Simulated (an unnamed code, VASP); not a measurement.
**One calculation of Sn, two programs**

INCAR

```
SYSTEM = Sn
PREC     = Accurate       ! precision mode
ENCUT    = 500            ! plane-wave cutoff, eV
EDIFF    = 1E-6           ! SCF threshold, eV
ISMEAR   = 0              ! smearing method
SIGMA    = 0.2            ! smearing width, eV
LREAL    = .FALSE.        ! projectors in reciprocal space
LASPH    = .TRUE.         ! aspherical terms in the spheres
NELM     = 120            ! most SCF steps
ALGO     = Normal         ! electronic algorithm
ISIF     = 2              ! what is computed and relaxed
LWAVE    = .FALSE.        ! write WAVECAR
LCHARG   = .FALSE.        ! write CHGCAR
GGA      = PE             ! functional
NBANDS   = 96             ! bands
GGA_COMPAT= .FALSE.
```

KPOINTS

```
regular mesh
0
G
  3 3 4
  0 0 0
```

The input POSCAR:

```
Sn
1.0
    7.3772363357      0.0000000000      0.0000000000
   -3.6886181678      6.3888740765      0.0000000000
    0.0000000000      0.0000000000      9.1602494254
Sn
12
Direct
    0.6194370464      0.6194370464      0.0833333333
    0.6194370464      0.6194370464      0.5833333333
    0.3805629536      0.0000000000      0.2500000000
    0.3805629536      0.0000000000      0.7500000000
    0.0000000000      0.3805629536      0.4166666667
    0.0000000000      0.3805629536      0.9166666667
    1.0000000000      0.6194370464      0.1666666667
    1.0000000000      0.6194370464      0.6666666667
    0.3805629536      0.3805629536      0.3333333333
    0.3805629536      0.3805629536      0.8333333333
    0.6194370464      0.0000000000      0.5000000000
    0.6194370464      0.0000000000      0.0000000000
```

Input for the unnamed code:

```yaml
crystal:
  lattice:
    - [7.3772363357, 0.0, 0.0]
    - [-3.6886181678, 6.3888740765, 0.0]
    - [0.0, 0.0, 9.1602494254]
  atoms:
    - { symbol: Sn, position: [0.6194370464, 0.6194370464, 0.0833333333] }
    - { symbol: Sn, position: [0.6194370464, 0.6194370464, 0.5833333333] }
    - { symbol: Sn, position: [0.3805629536, 0.0, 0.25] }
    - { symbol: Sn, position: [0.3805629536, 0.0, 0.75] }
    - { symbol: Sn, position: [0.0, 0.3805629536, 0.4166666667] }
    - { symbol: Sn, position: [0.0, 0.3805629536, 0.9166666667] }
    - { symbol: Sn, position: [1.0, 0.6194370464, 0.1666666667] }
    - { symbol: Sn, position: [1.0, 0.6194370464, 0.6666666667] }
    - { symbol: Sn, position: [0.3805629536, 0.3805629536, 0.3333333333] }
    - { symbol: Sn, position: [0.3805629536, 0.3805629536, 0.8333333333] }
    - { symbol: Sn, position: [0.6194370464, 0.0, 0.5] }
    - { symbol: Sn, position: [0.6194370464, 0.0, 0.0] }
basis:
  ecutwfc: 420
kpoints:
  mp_grid: { grid: [3, 3, 4] }
hamiltonian:
  xc: pbe
scf:
  occupations: { method: gaussian, width: 0.2 }
  lower_state_search: "off"
output:
  forces: true
  stress: true
  eigenvalues: true
```

Alike in both runs: task single point; functional PBE; k mesh 3 × 3 × 4; occupations gaussian, width 0.2 eV; no spin polarisation.

```csv
,VASP,unnamed code
version,VASP 6.6.1,unnamed code
potentials or method,"VASP PAW PBE potentials, release 64 (Sn_d)","scalar-relativistic, plane waves, PAW"
plane-wave cutoff (eV),500,420
valence electrons in the cell,168,168
```

```csv
,VASP,unnamed code,unnamed code less VASP
gap on the k mesh at the Fermi level (eV),none,none,-
pressure (GPa),0.0,0.0,+0.04
rms of the force components (eV/Å),0.004,0.004,-0.0002
```

Atom by atom the forces differ by 0.000 eV/Å (rms over components). A gap of «none» marks a metal or a gap that the smearing closes. With one functional, cell and mesh, what is left measures potentials, basis and numerics.

Run times:

- unnamed code: 42 s of wall time on 1 thread of an Arm Neoverse V1, started by `dft run input.yaml --threads 1 --pin off --max-ram 2560MiB --backend cpu --events-out ev --progress --plain --runs-dir out`.

Each time is that of a single run on a shared host, so it is rough. A time includes anything else that the run computed. The unnamed code was a development build.
